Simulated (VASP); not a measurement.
Wanted: the native input for a VASP 6.6.1 run.

| Property | Result |
| --- | --- |
| Task | single point |
| Functional | LDA |
| Potentials or basis | VASP PAW LDA potentials, release 64 (Mg) |
| Cutoff | 520 eV |
| k mesh | 18 × 18 × 18 |
| Occupations | gaussian, width 0.15 eV |
| Spin | no spin polarisation |
| Dipole correction | no |
| Further INCAR settings | ALGO = Fast; EDIFF = 1e-06; NBANDS = 7 |

The structure of Mg lies in POSCAR:

```
Mg
1.0
   -1.7727644967      1.7727644967      1.8614027215
    1.7727644967     -1.7727644967      1.8614027215
    1.7727644967      1.7727644967     -1.8614027215
Mg
1
Direct
    0.0000000000      0.0000000000      0.0000000000
```

This cell differs from its parent crystal: strain +0.000 along x and y, +0.050 along z.

The input as run:

INCAR

```
SYSTEM = Mg
ALGO = Fast ; EDIFF = 1E-6
ENCUT = 520 ; GGA = CA
ISIF = 2 ; ISMEAR = 0
LASPH = .TRUE. ; LCHARG = .FALSE.
LREAL = .FALSE. ; LWAVE = .FALSE.
NBANDS = 7 ; NELM = 100
PREC = Accurate ; SIGMA = 0.15
```

KPOINTS

```
k-points
0
G
  18 18 18
  0 0 0
```

Potentials or basis: VASP PAW LDA potentials, release 64 (Mg).

The run is started by

```bash
$ cat potpaw_LDA.64/Mg/POTCAR > POTCAR
$ mpirun -np 1 vasp_std > vasp.out
```

Results of the run:

```json
{
  "Pressure": "-3.0 GPa",
  "Band gap on the k mesh": "zero (bands 1 and 2 overlap by 4.11 eV)"
}
```

Caveat: the cell differs from its parent crystal (strain +0.000 along x and y, +0.050 along z).

Run time: 30 s on 1 thread of Intel Xeon 8481C, on a shared host, peak memory 0.19 GiB.
